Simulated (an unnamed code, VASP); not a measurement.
One calculation of GaAs, two programs

The input POSCAR:

```
GaAs
1.0
    0.0000000000      2.8330850955      2.7480925426
    2.8330850955      0.0000000000      2.7480925426
    2.8330850955      2.8330850955      0.0000000000
Ga As
1 1
Direct
    0.0000000000      0.0000000000      0.0000000000
    0.2500000000      0.2500000000      0.2500000000
```

Contents of INCAR.step1:

```
ALGO = Normal
EDIFF = 1E-4
ENCUT = 520
GGA = PE
GGA_COMPAT = False
ISMEAR = -1
LASPH = True
LCHARG = False
LREAL = False
LSORBIT = True
LWAVE = True
MAGMOM = 0 0 0 0 0 0
NBANDS = 30
NELM = 150
PREC = Accurate
SIGMA = 0.02
```

File INCAR.step2:

```
ALGO = Normal
EDIFF = 1E-7
ENCUT = 520
GGA_COMPAT = False
ISIF = 2
ISMEAR = -1
ISTART = 1
LASPH = True
LCHARG = False
LMIXTAU = True
LORBIT = 11
LORBMOM = True
LREAL = False
LSORBIT = True
LWAVE = False
MAGMOM = 0 0 0 0 0 0
METAGGA = R2SCAN
NBANDS = 30
NELM = 150
PREC = Accurate
SIGMA = 0.02
```

Contents of KPOINTS:

```
k-points
0
Gamma
  8 8 8
```

Input for the unnamed code:

```yaml
crystal:
  lattice:
    - [0.0, 2.8330850955, 2.7480925426]
    - [2.8330850955, 0.0, 2.7480925426]
    - [2.8330850955, 2.8330850955, 0.0]
  atoms:
    - { symbol: Ga, position: [0.0, 0.0, 0.0] }
    - { symbol: As, position: [0.25, 0.25, 0.25] }
kpoints:
  mp_grid: { grid: [8, 8, 8] }
  band_path:
    path:
      - [0.0, 0.0, 0.0]
      - [-0.5, -0.5, 0.0]
      - [-0.375, -0.375, 0.25]
      - [-0.375, 0.0, 0.375]
      - [0.0, 0.0, 0.5]
      - [-0.5, -0.25, 0.25]
    npoints: 1
hamiltonian:
  xc: r2scan
scf:
  occupations: { method: fermi_dirac, width: 0.02 }
  n_extra_bands: 8
magnetization:
  noncollinear: true
  spin_orbit: true
output:
  forces: true
  stress: true
  eigenvalues: true
```

Change from the starting cell: uniaxial_z strain -3.0%.

Alike in both runs: task single point; functional r2SCAN; k mesh 8 × 8 × 8; occupations fermi-dirac, width 0.02 eV; non-collinear spin, spin-orbit coupling.

|  | VASP | unnamed code |
| --- | --- | --- |
| version | VASP 6.6.1 | unnamed code |
| potentials or method | VASP PAW PBE potentials, release 64 (Ga_d, As) | plane waves, PAW |
| plane-wave cutoff (eV) | 520 | 500 |
| valence electrons in the cell | 18 | 28 |

|  | VASP | unnamed code | unnamed code less VASP |
| --- | --- | --- | --- |
| pressure (GPa) | 2.5 | 2.4 | -0.14 |
| traceless stress, the component that is largest in VASP (GPa) | 1.31 | 1.30 | -0.014 |

VASP's potentials were made for PBE, not for r2SCAN. VASP's potentials hold 18 valence electrons a cell and the unnamed code's 28, so a difference there can come from the potentials and not from the codes.

Time and hardware:

|  | unnamed code | VASP |
| --- | --- | --- |
| wall time | 5.2 s | not given |
| run on | 2 threads | 1 core |
| processor | AMD EPYC 7R13 (Zen 3) | Intel Xeon Platinum 8488C (Sapphire Rapids) |
| GPUs | 1 NVIDIA H100 GPU | none |
| launch command | not recorded | `mpirun -np 1 vasp_ncl > vasp.out` |

Each run was timed once on a shared host, so it is rough. A time includes anything else that the run computed. The unnamed code was a development build.
